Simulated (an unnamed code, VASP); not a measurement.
**One calculation of MoS2, two programs**

```
S Mo
1.0
     3.12517    0.00000    0.00000
    -1.56259    2.70648    0.00000
     0.00000    0.00000   25.08268
S Mo
2 1
Direct
  0.33333 0.66667 0.58624
  0.33333 0.66667 0.71215
  0.66667 0.33333 0.65002
```

Alike in both runs: task single point; functional PBEsol; dispersion D4; k mesh 12 × 12 × 1; occupations gaussian, width 0.04 eV; no spin polarisation.

|  | VASP | unnamed code |
| --- | --- | --- |
| version | VASP 6.6.1 | unnamed code |
| potentials or method | VASP PAW PBE potentials, release 64 (S, Mo_sv), cutoff 400 eV | scalar-relativistic, plane waves, PAW |
| valence electrons in the cell | 26 | 26 |

The unnamed code gave:

| Item | Value |
| --- | --- |
| gap on the k mesh at the Fermi level (eV) | 1.86 |
| least direct gap on the mesh (eV) | 1.89 |
| rms of the force components (eV/Å) | 0.304 |

Q: What did VASP give for the same quantities?

A: gap on the k mesh at the Fermi level (eV): 1.86; least direct gap on the mesh (eV): 1.90; rms of the force components (eV/Å): 0.303.

VASP's potentials were made for PBE, not for PBEsol, and the unnamed code warns of the same on its side.

Run times:

- unnamed code: 2.2 s of wall time on 4 threads of an Intel Xeon 6975P-C (Granite Rapids), started by `dft run input.yaml --threads 4 --pin off --max-ram 10240MiB --backend cpu --events-out ev --progress --plain --runs-dir out`.

Each time is that of a single run on a shared host, so it is rough. A run may also have computed things that aren't shown. The unnamed code was a development build. These times show the scale of the cost.
